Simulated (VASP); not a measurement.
# SiO2 in VASP: further runs, part 2 of 2

VASP 6.6.1.

## Step 4: Relaxation of cell and atoms, PBE+D4

This run uses another cell than the first one, of 17.41 Å³/atom.

The input, INCAR:

```
ALGO = Normal
EDIFF = 1E-6
EDIFFG = -0.01
ENCUT = 600
GGA = PE
IBRION = 2
ISIF = 3
ISMEAR = -1
IVDW = 13
LASPH = True
LCHARG = False
LREAL = False
LWAVE = False
NELM = 60
NSW = 60
PREC = Accurate
SIGMA = 0.05
```

The input, KPOINTS:

```
k-points
0
Gamma
  6 6 6
```

The input, POSCAR:

```
SiO2
1.0
   -4.4720405200      4.4720405200      2.6117703500
    4.4720405200     -4.4720405200      2.6117703500
    4.4720405200      4.4720405200     -2.6117703500
Si O
4 8
Direct
    0.8231114200      0.8231114200      0.6462228400
    0.1768885800      0.8231114200      0.0000000000
    0.8231114200      0.1768885800      0.0000000000
    0.1768885800      0.1768885800      0.3537771600
    0.0000000000      0.7914513400      0.7914513400
    0.2085486600      0.0000000000      0.2085486600
    0.7914513400      0.0000000000      0.7914513400
    0.0000000000      0.2085486600      0.2085486600
    0.0000000000      0.0000000000      0.5000000000
    0.5000000000      0.0000000000      0.0000000000
    0.0000000000      0.5000000000      0.0000000000
    0.5000000000      0.5000000000      0.5000000000
```

The run is started by

```bash
$ cat potpaw_PBE.64/Si/POTCAR potpaw_PBE.64/O/POTCAR > POTCAR
$ mpirun -np 1 vasp_std > vasp.out
```

It took 32 min on 1 thread of Oxide Virtual Turin-like, shared host; peak memory 0.53 GiB.

The run converged. Its results:

```
Free energy                           : -96.3921 eV
Relaxed volume                        : 17.78 Å³/atom
Relaxed cell                          : a = 6.886 Å, b = 6.886 Å, c = 6.886 Å, α = 98.42°, β = 98.42°, γ = 135.00°
Space group after relaxing (to 0.1 Å) : I4/mmm (No. 139)
Energy gained by relaxing             : 3.9 meV/atom
Ionic steps                           : 9
Pressure after relaxing               : 0.0 GPa
Band gap on the k mesh                : 5.37 eV
Dispersion energy per atom            : -0.126 eV
```

Forces in eV/Å, atoms in the order of the input:
```
Si   0.002  0.002  0.000
Si   0.002 -0.002  0.000
Si  -0.002  0.002  0.000
Si  -0.002 -0.002  0.000
O   -0.002  0.000  0.000
O    0.000  0.002  0.000
O    0.000 -0.002  0.000
O    0.002  0.000  0.000
O    0.000  0.000  0.000
O    0.000  0.000  0.000
O    0.000  0.000  0.000
O    0.000  0.000  0.000
```

Step by step:
```tsv
step	energy change (eV)	largest force (eV/Å)	pressure (GPa)	volume (Å³)
1	0.0000	0.1917	3.20	208.93
2	0.0333	0.1821	-3.95	219.62
3	-0.0462	0.0227	-0.03	213.49
4	-0.0462	0.0257	0.04	213.40
5	-0.0463	0.0689	0.03	213.39
6	-0.0463	0.0374	0.03	213.39
7	-0.0465	0.0215	-0.02	213.43
8	-0.0466	0.0055	-0.10	213.50
9	-0.0467	0.0029	-0.01	213.33
```

Final structure:
```cif
data_structure
_symmetry_space_group_name_H-M 'P 1'
_symmetry_Int_Tables_number 1
_cell_length_a 6.8863
_cell_length_b 6.8863
_cell_length_c 6.8863
_cell_angle_alpha 98.420
_cell_angle_beta 98.420
_cell_angle_gamma 135.002
_cell_volume 213.33
loop_
_atom_site_label
_atom_site_type_symbol
_atom_site_fract_x
_atom_site_fract_y
_atom_site_fract_z
_atom_site_occupancy
Si1 Si 0.82290 0.82290 0.64581 1
Si2 Si 0.17710 0.82290 0.00000 1
Si3 Si 0.82290 0.17710 0.00000 1
Si4 Si 0.17710 0.17710 0.35419 1
O1 O 0.00000 0.79051 0.79051 1
O2 O 0.20949 0.00000 0.20949 1
O3 O 0.79051 0.00000 0.79051 1
O4 O 0.00000 0.20949 0.20949 1
O5 O 0.00000 0.00000 0.50000 1
O6 O 0.50000 0.00000 0.00000 1
O7 O 0.00000 0.50000 0.00000 1
O8 O 0.50000 0.50000 0.50000 1
```

Levels at points of the mesh, in eV from the valence-band top:
```tsv
k point	band 30	band 31	band 32	band 33	band 34	band 35
(0.00, 0.00, 0.00)	-0.67	-0.02	0.00	5.37	8.28	8.42
(0.50, 0.00, 0.00)	-0.74	-0.57	-0.24	7.53	7.70	8.60
(0.50, 0.50, 0.00)	-0.38	-0.37	-0.25	6.51	6.90	8.51
(0.50, 0.50, 0.50)	-0.18	0.00	0.00	7.47	7.47	7.58
```

## Step 5: Relaxation of cell and atoms, BLYP+D3(BJ)

This run uses another cell than the first one, of 17.41 Å³/atom.

The input, INCAR:

```
PREC = Accurate ; ENCUT = 600
EDIFF = 1E-7 ; ISMEAR = -1
SIGMA = 0.05 ; LREAL = F
LASPH = T ; NELM = 60
ALGO = Normal ; ISIF = 3
LWAVE = F ; LCHARG = F
GGA = B5 ; ALDAX = 1.0
AGGAX = 1.0 ; AGGAC = 1.0
ALDAC = 0.0 ; IVDW = 12
VDW_S6 = 1.0 ; VDW_S8 = 2.6996
VDW_A1 = 0.4298 ; VDW_A2 = 4.2359
IBRION = 2 ; NSW = 60
EDIFFG = -0.01
```

The input, KPOINTS:

```
regular mesh
0
Gamma
  6 6 6
```

POSCAR is that of step 4.

Potentials or basis: VASP PAW PBE potentials, release 64 (Si, O).

The run is started by

```bash
$ cat potpaw_PBE.64/Si/POTCAR potpaw_PBE.64/O/POTCAR > POTCAR
$ mpirun -np 1 vasp_std > vasp.out
```

OUTCAR:

```text
PREC = Accurate
   ENCUT = 600
   EDIFF = 1E-7
   ISMEAR = -1
   LREAL = F
   LASPH = T
   NELM = 60
   ISIF = 3
   GGA = B5
   IVDW = 12
   IBRION = 2
   NSW = 60
   EDIFFG = -0.01
 IVDW          = 12

 ion  position               nearest neighbor table
   1  0.823  0.823  0.646-   9 1.60  12 1.60   5 1.61   7 1.61
   2  0.177  0.823  0.000-  10 1.60  11 1.60   5 1.61   6 1.61
   3  0.823  0.177  0.000-  11 1.60  10 1.60   7 1.61   8 1.61
   4  0.177  0.177  0.354-  12 1.60   9 1.60   6 1.61   8 1.61
   5  0.000  0.791  0.791-   1 1.61   2 1.61
   6  0.209  0.000  0.209-   2 1.61   4 1.61
   7  0.791  0.000  0.791-   1 1.61   3 1.61
   8  0.000  0.209  0.209-   3 1.61   4 1.61
   9  0.000  0.000  0.500-   1 1.60   4 1.60
  10  0.500  0.000  0.000-   2 1.60   3 1.60
  11  0.000  0.500  0.000-   3 1.60   2 1.60
  12  0.500  0.500  0.500-   4 1.60   1 1.60

  LATTYP: Found a body centered tetragonal cell.
 ALAT       =     8.9440810400
 C/A-ratio  =     0.5840220674

[... 204 lines left out ...]

 Edisp (eV)   -2.37910

 E8    (eV) :    -1.5277
[... 341 lines left out ...]
--------------------------------------- Ionic step        8  -------------------------------------------

 number of electron      63.9999995 magnetization

 Free energy of the ion-electron system (eV)
  ---------------------------------------------------
  ext. energy  EPLUGINS =         0.00000000
  ---------------------------------------------------
  free energy    TOTEN  =       -91.39108519 eV

  energy without entropy =      -91.39108519  energy(sigma->0) =      -91.39108519

 E-fermi :   0.1956     XC(G=0):  -6.9930

 val. band max:       -0.9404436972   @ k =   0.0000   0.0000   0.0000
 cond. band min:       4.4577637308   @ k =   0.0000   0.0000   0.0000
 fundamental gap:      5.3982074281
 Fermi energy:         0.1955805671

 k-point     1 :       0.0000    0.0000    0.0000
  band No.  band energies     occupation
      1     -20.2179      2.00000
      2     -19.3714      2.00000
      3     -18.8541      2.00000
      4     -18.8541      2.00000
      5     -18.2602      2.00000
      6     -18.2432      2.00000
[... 997 lines left out ...]
     38       8.5334      0.00000
     39       8.6908      0.00000

 [... further k-points ...]

------------------------ aborting loop because EDIFF is reached ----------------------------------------

 Edisp (eV)   -2.32781

 E8    (eV) :    -1.4947
[... 35 lines left out ...]
  FREE ENERGIE OF THE ION-ELECTRON SYSTEM (eV)
  ---------------------------------------------------
  free  energy   TOTEN  =       -93.7188977825 eV

  energy  without entropy=      -93.7188977824  energy(sigma->0) =      -93.71889778

 reached required accuracy - stopping structural energy minimisation
```

CONTCAR:

```text
SiO2
   1.00000000000000
    -4.4971811123793728    4.4971811123793728    2.6360533880905312
     4.4971811123793728   -4.4971811123793728    2.6360533880905312
     4.4971811123793728    4.4971811123793728   -2.6360533880905312
  Si              O
     4     8
Direct
     0.8229172988132299    0.8229172988132299    0.6458345976264526
     0.1770827011867773    0.8229172988132299    0.0000000000000000
     0.8229172988132299    0.1770827011867773    0.0000000000000000
     0.1770827011867773    0.1770827011867773    0.3541654023735475
     0.0000000000000000    0.7902043467468802    0.7902043467468802
     0.2097956532531197    0.0000000000000000    0.2097956532531197
     0.7902043467468802    0.0000000000000000    0.7902043467468802
     1.0000000000000000    0.2097956532531197    0.2097956532531197
     0.0000000000000000    0.0000000000000000    0.5000000000000000
     0.5000000000000000    0.0000000000000000    0.0000000000000000
     0.0000000000000000    0.5000000000000000    0.0000000000000000
     0.5000000000000000    0.5000000000000000    0.5000000000000000

  0.00000000E+00  0.00000000E+00  0.00000000E+00
  0.00000000E+00  0.00000000E+00  0.00000000E+00
  0.00000000E+00  0.00000000E+00  0.00000000E+00
  0.00000000E+00  0.00000000E+00  0.00000000E+00
  0.00000000E+00  0.00000000E+00  0.00000000E+00
  0.00000000E+00  0.00000000E+00  0.00000000E+00
  0.00000000E+00  0.00000000E+00  0.00000000E+00
  0.00000000E+00  0.00000000E+00  0.00000000E+00
  0.00000000E+00  0.00000000E+00  0.00000000E+00
  0.00000000E+00  0.00000000E+00  0.00000000E+00
  0.00000000E+00  0.00000000E+00  0.00000000E+00
  0.00000000E+00  0.00000000E+00  0.00000000E+00
```

It took 40 min on 1 thread of Oxide Virtual Turin-like, shared host; peak memory 0.54 GiB.

What came out:

* Free energy: -93.7189 eV
* Relaxed volume: 17.77 Å³/atom
* Relaxed cell: a = 6.885 Å, b = 6.885 Å, c = 6.885 Å, α = 98.43°, β = 98.43°, γ = 134.97°
* Space group after relaxing (to 0.1 Å): I4/mmm (No. 139)
* Energy gained by relaxing: 3.9 meV/atom
* Ionic steps: 8
* Pressure after relaxing: 0.0 GPa
* Largest force after relaxing: 0.005 eV/Å
* Band gap on the k mesh: 5.40 eV
* Dispersion energy per atom: -0.194 eV

Forces on the atoms (eV/Å):
```
Si   0.001  0.001  0.000
Si   0.001 -0.001  0.000
Si  -0.001  0.001  0.000
Si  -0.001 -0.001  0.000
O    0.005  0.000  0.000
O    0.000 -0.005  0.000
O    0.000  0.005  0.000
O   -0.005  0.000  0.000
O    0.000  0.000  0.000
O    0.000  0.000  0.000
O    0.000  0.000  0.000
O    0.000  0.000  0.000
```

Step by step:
| step | energy change (eV) | largest force (eV/Å) | pressure (GPa) | volume (Å³) |
| --- | --- | --- | --- | --- |
| 1 | 0.0000 | 0.2118 | 3.16 | 208.93 |
| 2 | 0.0267 | 0.1732 | -3.72 | 219.50 |
| 3 | -0.0464 | 0.0349 | -0.05 | 213.54 |
| 4 | -0.0464 | 0.0384 | 0.01 | 213.45 |
| 5 | -0.0467 | 0.0286 | 0.02 | 213.39 |
| 6 | -0.0470 | 0.0603 | 0.03 | 213.25 |
| 7 | -0.0471 | 0.0183 | 0.01 | 213.25 |
| 8 | -0.0471 | 0.0051 | 0.01 | 213.25 |

Final structure:
```
Si O
1.0
    -4.49718    4.49718    2.63605
     4.49718   -4.49718    2.63605
     4.49718    4.49718   -2.63605
Si O
4 8
Direct
  0.82292 0.82292 0.64583
  0.17708 0.82292 0.00000
  0.82292 0.17708 0.00000
  0.17708 0.17708 0.35417
  0.00000 0.79020 0.79020
  0.20980 0.00000 0.20980
  0.79020 0.00000 0.79020
  0.00000 0.20980 0.20980
  0.00000 0.00000 0.50000
  0.50000 0.00000 0.00000
  0.00000 0.50000 0.00000
  0.50000 0.50000 0.50000
```

Caveat: the PAW data sets were made with another functional, which shifts forces and pressure a little.

## Step 6: Summary

```csv
task,level,cell,cutoff (eV),gap on the mesh (eV),pressure (GPa),relaxed volume (Å³/atom),largest force (eV/Å)
single point,PBEsol+D3(BJ),"a = 6.850 Å, angles 98.4, 98.4, 135.0°, 12 atoms, atomic positions A",520,5.49,0.4,-,0.04
single point,PBE,"a = 6.842 Å, angles 98.4, 98.4, 135.1°, 12 atoms, atomic positions B",520,5.27,4.9,-,3.95
relaxation of cell and atoms,PBE+D4,"relaxed from a = 6.842 Å, angles 98.4, 98.4, 135.1°, 12 atoms, atomic positions A",600,5.37,0.0,17.78,-
relaxation of cell and atoms,BLYP+D3(BJ),"relaxed from a = 6.842 Å, angles 98.4, 98.4, 135.1°, 12 atoms, atomic positions A",600,5.40,0.0,17.77,0.01
```

Alike in all rows: potentials or basis VASP PAW PBE potentials, release 64 (Si, O); no spin polarisation; k mesh 6 × 6 × 6; smearing fermi-dirac 0.05 eV.

Caveats: the PAW data sets were made with another functional, which shifts forces and pressure a little (at least some runs); the cell stands under pressure (at least some runs); forces of over 1 eV/Å act on the atoms, so gaps and moduli don't describe the material at rest (at least some runs).

Absolute energies hang on the potentials; compare differences alone.
